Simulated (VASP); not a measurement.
# GaAs (F-43m) in VASP: notebook

The runs below take GaAs through single point, with r2SCANh, HF.

Program: VASP 6.6.1. These are calculated values, not measurements. Logs are shortened: lines on timing, memory, paths and dates and some standing lists are left out, and cuts for length are marked.

## 1. The cell of the first run

It takes space group F-43m (No. 216, cubic). The conventional cell has a = 5.666 Å, b = 5.666 Å, c = 5.666 Å, α = 90.00°, β = 90.00°, γ = 90.00°. Ga (site symmetry -43m) has 4 As at 2.45 Å within 3.2 Å. Within 3.2 Å of As (site symmetry -43m) lie 4 Ga at 2.45 Å.

## 2. Single point, r2SCANh

File POSCAR:

```
GaAs
1.0
    0.0000000000      2.8330850794      2.8330850794
    2.8330850794      0.0000000000      2.8330850794
    2.8330850794      2.8330850794      0.0000000000
Ga As
1 1
Direct
    0.0000000000      0.0000000000      0.0000000000
    0.2500000000      0.2500000000      0.2500000000
```

File INCAR.step1:

```
PREC = Accurate ; ENCUT = 520
EDIFF = 1E-5 ; ISMEAR = 0
SIGMA = 0.01 ; LREAL = False
LASPH = True ; NELM = 100
ALGO = Normal ; ISIF = 2
LWAVE = True ; LCHARG = False
GGA = PE ; NBANDS = 16
```

File INCAR.step2:

```
PREC = Accurate ; ENCUT = 520
EDIFF = 1E-6 ; ISMEAR = 0
SIGMA = 0.01 ; LREAL = False
LASPH = True ; NELM = 100
ALGO = Normal ; ISIF = 2
LWAVE = False ; LCHARG = False
METAGGA = R2SCAN ; LHFCALC = True
AEXX = 0.1 ; LMIXTAU = True
PRECFOCK = Normal ; ISTART = 1
NBANDS = 16
```

File KPOINTS:

```
Automatic mesh
0
Gamma
  6 6 6
```

Potentials or basis: VASP PAW PBE potentials, release 64 (Ga_d, As).

On the command line:

```bash
cat potpaw_PBE.64/Ga_d/POTCAR potpaw_PBE.64/As/POTCAR > POTCAR
cp INCAR.step1 INCAR
mpirun -np 1 vasp_std > vasp.out
cp INCAR.step2 INCAR
mpirun -np 1 vasp_std > vasp.out
```

OUTCAR:

```text
PREC = Accurate
   ENCUT = 520
   EDIFF = 1E-6
   ISMEAR = 0
   LREAL = False
   LASPH = True
   NELM = 100
   ISIF = 2
   METAGGA = R2SCAN
   LHFCALC = True
   AEXX = 0.1
   PRECFOCK = Normal
   ISTART = 1

 ion  position               nearest neighbor table
   1  0.000  0.000  0.000-   2 2.45   2 2.45   2 2.45   2 2.45
   2  0.250  0.250  0.250-   1 2.45   1 2.45   1 2.45   1 2.45

  LATTYP: Found a face centered cubic cell.
 ALAT       =     5.6661701588

  Lattice vectors:

 A1 = (   0.0000000000,   2.8330850794,   2.8330850794)
 A2 = (   2.8330850794,   0.0000000000,   2.8330850794)
 A3 = (   2.8330850794,   2.8330850794,   0.0000000000)

Analysis of symmetry for initial positions (statically):
=====================================================================
 Subroutine PRICEL returns:
 Original cell was already a primitive cell.

 Routine SETGRP: Setting up the symmetry group for a
 face centered cubic supercell.

 Subroutine GETGRP returns: Found 24 space group operations
 (whereof 24 operations were pure point group operations)
 out of a pool of 48 trial point group operations.

The static configuration has the point symmetry T_d .

Analysis of symmetry for dynamics (positions and initial velocities):
=====================================================================
 Subroutine PRICEL returns:
 Original cell was already a primitive cell.

 Routine SETGRP: Setting up the symmetry group for a
 face centered cubic supercell.

 Subroutine GETGRP returns: Found 24 space group operations
 (whereof 24 operations were pure point group operations)
 out of a pool of 48 trial point group operations.

The dynamic configuration has the point symmetry T_d .

 Subroutine INISYM returns: Found 24 space group operations
 (whereof 24 operations are pure point group operations),
 and found     1 'primitive' translations

----------------------------------------------------------------------------------------

                                     Primitive cell

  volume of cell :      45.4788

  direct lattice vectors                    reciprocal lattice vectors
     0.000000000  2.833085079  2.833085079    -0.176486052  0.176486052  0.176486052
     2.833085079  0.000000000  2.833085079     0.176486052 -0.176486052  0.176486052
     2.833085079  2.833085079  0.000000000     0.176486052  0.176486052 -0.176486052
[... 81 lines left out ...]
   ISIF   =      2    stress and relaxation
   ISYM   =      3    0-nonsym 1-usesym 2-fastsym
   POTIM  = 0.5000    time-step for ionic-motion
   TEBEG  =    0.0;   TEEND  =   0.0 temperature during run
   PSTRESS=    0.0 pullay stress
   NELECT =      18.0000    total number of electrons
   NUPDOWN=      -1.0000    fix difference up-down
   EMIN   =  10.00;   EMAX   =-10.00  energy-range for DOS
   EFERMI =   0.00;   METHOD = LEGACY
   ISMEAR =     0;   SIGMA  =   0.01  broadening in eV -4-tet -1-fermi 0-gaus
   EFERMI_NEDOS =   21; number of points for ismear=-14 and -15
   IALGO  =     38    algorithm
   IMIX   =      1    mixing-type and parameters
     AMIX     =   0.40;   BMIX     =  1.00
     AMIX_MAG =   1.60;   BMIX_MAG =  1.00
  volume/ion in A,a.u.               =      22.74       153.45
  Fermi-wavevector in a.u.,A,eV,Ry     =   1.201977  2.271407 19.656990  1.444748
  Thomas-Fermi vector in A             =   2.337771
   LORBIT       =      0    0 simple, 1 ext, 2 COOP (PROOUT), +10 PAW based schemes
   METAGGA = R2SCAN    functional components
   LHFCALC =     T    Hartree Fock is set to
   PRECFOCK=normal    Normal, Fast or Accurate (Low or Medium for compatibility)
   ENCUT4O =  -1.0   cutoff for four orbital integrals eV
   NKREDX  =     1    reduce k-point grid by
   NKREDY  =     1    reduce k-point grid by
   NKREDZ  =     1    reduce k-point grid by
   AEXX    =    0.1000 exact exchange contribution
   HFSCREEN=    0.0000 screening length (either q_TF or 0.3 A-1)
   HFSCREENC=   0.0000 screening length for correlation (either q_TF or 0.3 A-1)
   ENCUTFOCK=  -1.0 apply spherical cutoff to Coloumb kernel
   IVDW    =     0    specifies the selected vdW correction
   LEPSILON=     F    determine dielectric tensor
   LRPA    =     F    only Hartree local field effects (RPA)
 non-spin polarized calculation
 Gauss-broadening in eV      SIGMA  =   0.01
  energy-cutoff  :      520.00
  volume of cell :       45.48
 maximum number of plane-waves:      1243
 NGX is ok and might be reduce to    30

 number of electron      17.9999990 magnetization

 Free energy of the ion-electron system (eV)
  ---------------------------------------------------
  ext. energy  EPLUGINS =         0.00000000
  ---------------------------------------------------
  free energy    TOTEN  =       -26.25535380 eV

  energy without entropy =      -26.25535380  energy(sigma->0) =      -26.25535380

 E-fermi :   3.5022     XC(G=0):  -9.3253

 val. band max:        3.3664713729   @ k =   0.0000   0.0000   0.0000
 cond. band min:       4.8109254335   @ k =   0.0000   0.0000   0.0000
 fundamental gap:      1.4444540606
 Fermi energy:         3.5022164059

 k-point     1 :       0.0000    0.0000    0.0000
  band No.  band energies     occupation
      1     -12.8893      2.00000
      2     -12.8893      2.00000
      3     -12.8892      2.00000
      4     -12.8030      2.00000
      5     -12.8030      2.00000
      6     -10.2713      2.00000
[... 281 lines left out ...]
      3     -12.8435      2.00000
      4     -12.8182      2.00000
      5     -12.7961      2.00000
      6      -7.5566      2.00000
[... 8 lines left out ...]
     15      16.8770      0.00000
     16      18.1049      0.00000

------------------------ aborting loop because EDIFF is reached ----------------------------------------

  FORCE on cell =-STRESS in cart. coord.  units (eV):
  Direction    XX          YY          ZZ          XY          YZ          ZX
  --------------------------------------------------------------------------------------
  -------------------------------------------------------------------------------------
  Total       -0.1292010     -0.1292010     -0.1292010     -0.0000000      0.0000000     -0.0000000
  in kB       -4.5516377     -4.5516377     -4.5516377     -0.0000000      0.0000000     -0.0000000
  external PRESSURE =      -4.5516377 kB  Pullay stress =       0.0000000 kB

 VOLUME and BASIS-vectors are now :
 -----------------------------------------------------------------------------
  energy-cutoff  :      520.00
  volume of cell :       45.48
      direct lattice vectors                 reciprocal lattice vectors
     0.000000000  2.833085079  2.833085079    -0.176486052  0.176486052  0.176486052
     2.833085079  0.000000000  2.833085079     0.176486052 -0.176486052  0.176486052
     2.833085079  2.833085079  0.000000000     0.176486052  0.176486052 -0.176486052

 POSITION                                       TOTAL-FORCE (eV/Angst)
 -----------------------------------------------------------------------------------
      0.00000      0.00000      0.00000         0.000000      0.000000      0.000000
      1.41654      1.41654      1.41654        -0.000000     -0.000000     -0.000000
 -----------------------------------------------------------------------------------
    total drift:                                0.000088      0.000016      0.000040

  FREE ENERGIE OF THE ION-ELECTRON SYSTEM (eV)
  ---------------------------------------------------
  free  energy   TOTEN  =       -26.2553538031 eV

  energy  without entropy=      -26.2553538031  energy(sigma->0) =      -26.25535380
```

OUTCAR.step1:

```text
PREC = Accurate
   ENCUT = 520
   EDIFF = 1E-5
   ISMEAR = 0
   LREAL = False
[... 516 lines left out ...]
      0.00000      0.00000      0.00000        -0.000000     -0.000000     -0.000000
      1.41654      1.41654      1.41654         0.000000      0.000000      0.000000
 -----------------------------------------------------------------------------------
    total drift:                                0.000002      0.000002      0.000002

  FREE ENERGIE OF THE ION-ELECTRON SYSTEM (eV)
  ---------------------------------------------------
  free  energy   TOTEN  =        -8.2330032807 eV

  energy  without entropy=       -8.2330032807  energy(sigma->0) =       -8.23300328
```

It took 34 min on 1 thread of Intel Xeon Platinum 8488C (Sapphire Rapids), shared host; peak memory 0.2 GiB.

What came out:

```
Free energy            : -26.2554 eV
Pressure               : -0.5 GPa
Band gap on the k mesh : 1.44 eV
```

Caveat: the PAW data sets were made with another functional, which shifts forces and pressure a little.

## 3. Single point, HF

POSCAR is that of step 2.

File INCAR.step1:

```
SYSTEM = GaAs
PREC = Accurate ; ENCUT = 520
EDIFF = 1E-5 ; ISMEAR = 0
SIGMA = 0.01 ; LREAL = .FALSE.
LASPH = .TRUE. ; NELM = 100
ALGO = Normal ; ISIF = 2
LWAVE = .TRUE. ; GGA = PE
NBANDS = 16
```

File INCAR.step2:

```
SYSTEM = GaAs
PREC = Accurate ; ENCUT = 520
EDIFF = 1E-6 ; ISMEAR = 0
SIGMA = 0.01 ; LREAL = .FALSE.
LASPH = .TRUE. ; NELM = 100
ALGO = Normal ; ISIF = 2
LWAVE = .FALSE. ; LCHARG = .TRUE.
GGA = PE ; LHFCALC = .TRUE.
AEXX = 1.0 ; ALDAC = 0.0
AGGAC = 0.0 ; PRECFOCK = Normal
LELF = .TRUE. ; LVHAR = .TRUE.
ISTART = 1 ; NBANDS = 16
```

File KPOINTS:

```
regular mesh
0
G
  6 6 6
  0 0 0
```

Potentials or basis: VASP PAW PBE potentials, release 64 (Ga_d, As).

On the command line:

```bash
cat potpaw_PBE.64/Ga_d/POTCAR potpaw_PBE.64/As/POTCAR > POTCAR
cp INCAR.step1 INCAR
mpirun -np 1 vasp_std > vasp.out
cp INCAR.step2 INCAR
mpirun -np 1 vasp_std > vasp.out
```

OUTCAR:

```text
SYSTEM = GaAs
   PREC = Accurate
   ENCUT = 520
   EDIFF = 1E-6
   ISMEAR = 0
   LREAL = .FALSE.
   LASPH = .TRUE.
   NELM = 100
   ISIF = 2
   GGA = PE
   LHFCALC = .TRUE.
   AEXX = 1.0
   PRECFOCK = Normal
   ISTART = 1

 ion  position               nearest neighbor table
   1  0.000  0.000  0.000-   2 2.45   2 2.45   2 2.45   2 2.45
   2  0.250  0.250  0.250-   1 2.45   1 2.45   1 2.45   1 2.45

  LATTYP: Found a face centered cubic cell.
 ALAT       =     5.6661701588

  Lattice vectors:

 A1 = (   0.0000000000,   2.8330850794,   2.8330850794)
 A2 = (   2.8330850794,   0.0000000000,   2.8330850794)
 A3 = (   2.8330850794,   2.8330850794,   0.0000000000)

Analysis of symmetry for initial positions (statically):
=====================================================================
 Subroutine PRICEL returns:
 Original cell was already a primitive cell.

 Routine SETGRP: Setting up the symmetry group for a
 face centered cubic supercell.

 Subroutine GETGRP returns: Found 24 space group operations
 (whereof 24 operations were pure point group operations)
 out of a pool of 48 trial point group operations.

The static configuration has the point symmetry T_d .

[... 159 lines left out ...]

 E-fermi :   1.9363     XC(G=0):   0.0000

 val. band max:        1.8802192041   @ k =   0.0000   0.0000   0.0000
 cond. band min:       9.1555010984   @ k =   0.5000   0.5000   0.0000
 fundamental gap:      7.2752818943
 Fermi energy:         1.9363441212

 k-point     1 :       0.0000    0.0000    0.0000
  band No.  band energies     occupation
      1     -23.2422      2.00000
      2     -23.2422      2.00000
      3     -23.2422      2.00000
      4     -23.1444      2.00000
      5     -23.1444      2.00000
      6     -15.7376      2.00000
[... 281 lines left out ...]
      3     -23.2079      2.00000
      4     -23.1552      2.00000
      5     -23.1410      2.00000
      6     -12.2896      2.00000
[... 8 lines left out ...]
     15      22.3448      0.00000
     16      23.2568      0.00000

------------------------ aborting loop because EDIFF is reached ----------------------------------------

  FORCE on cell =-STRESS in cart. coord.  units (eV):
  Direction    XX          YY          ZZ          XY          YZ          ZX
  --------------------------------------------------------------------------------------
  -------------------------------------------------------------------------------------
  Total        0.7902965      0.7902965      0.7902965     -0.0000000     -0.0000000     -0.0000000
  in kB       27.8414454     27.8414454     27.8414454     -0.0000000     -0.0000000     -0.0000000
  external PRESSURE =      27.8414454 kB  Pullay stress =       0.0000000 kB

 VOLUME and BASIS-vectors are now :
 -----------------------------------------------------------------------------
  energy-cutoff  :      520.00
  volume of cell :       45.48
      direct lattice vectors                 reciprocal lattice vectors
     0.000000000  2.833085079  2.833085079    -0.176486052  0.176486052  0.176486052
     2.833085079  0.000000000  2.833085079     0.176486052 -0.176486052  0.176486052
     2.833085079  2.833085079  0.000000000     0.176486052  0.176486052 -0.176486052

 POSITION                                       TOTAL-FORCE (eV/Angst)
 -----------------------------------------------------------------------------------
      0.00000      0.00000      0.00000        -0.000000      0.000000      0.000000
      1.41654      1.41654      1.41654         0.000000     -0.000000     -0.000000
 -----------------------------------------------------------------------------------
    total drift:                               -0.000024     -0.000022     -0.000016

  FREE ENERGIE OF THE ION-ELECTRON SYSTEM (eV)
  ---------------------------------------------------
  free  energy   TOTEN  =       -16.3131144032 eV

  energy  without entropy=      -16.3131144032  energy(sigma->0) =      -16.31311440
```

OSZICAR.step1:

```text
N       E                     dE             d eps       ncg     rms          rms(c)
DAV:   1     0.842390480246E+02    0.84239E+02   -0.91026E+03   520   0.158E+03
DAV:   2    -0.189597960393E+01   -0.86135E+02   -0.81627E+02   600   0.305E+02
DAV:   3    -0.829312646087E+01   -0.63971E+01   -0.63785E+01   616   0.660E+01
DAV:   4    -0.839450790860E+01   -0.10138E+00   -0.10136E+00   640   0.939E+00
DAV:   5    -0.839604456647E+01   -0.15367E-02   -0.15367E-02   600   0.101E+00    0.289E+00
DAV:   6    -0.825150275852E+01    0.14454E+00   -0.21449E-01   784   0.794E+00    0.174E+00
DAV:   7    -0.823153591308E+01    0.19967E-01   -0.64670E-02   664   0.182E+00    0.564E-01
DAV:   8    -0.823246223765E+01   -0.92632E-03   -0.10608E-02   600   0.116E+00    0.108E-01
DAV:   9    -0.823287933881E+01   -0.41710E-03   -0.96746E-04   632   0.371E-01    0.509E-02
DAV:  10    -0.823294970929E+01   -0.70370E-04   -0.74187E-05   656   0.880E-02    0.276E-02
DAV:  11    -0.823300301661E+01   -0.53307E-04   -0.74291E-05   584   0.650E-02    0.314E-03
DAV:  12    -0.823300328070E+01   -0.26408E-06   -0.11704E-06   480   0.155E-02
   1 F= -.82330033E+01 E0= -.82330033E+01  d E =-.451090E-51
```

Run time: 40 min. Hardware: 1 thread of Intel Xeon Platinum 8488C (Sapphire Rapids), shared host; peak memory 0.2 GiB.

Results:

```yaml
Free_energy: -16.3131 eV
Pressure: 2.8 GPa
Band_gap_on_the_k_mesh: 7.28 eV (least direct gap 7.51 eV)
```

Caveat: the PAW data sets were made with another functional, which shifts forces and pressure a little. A k mesh can miss the band edges.
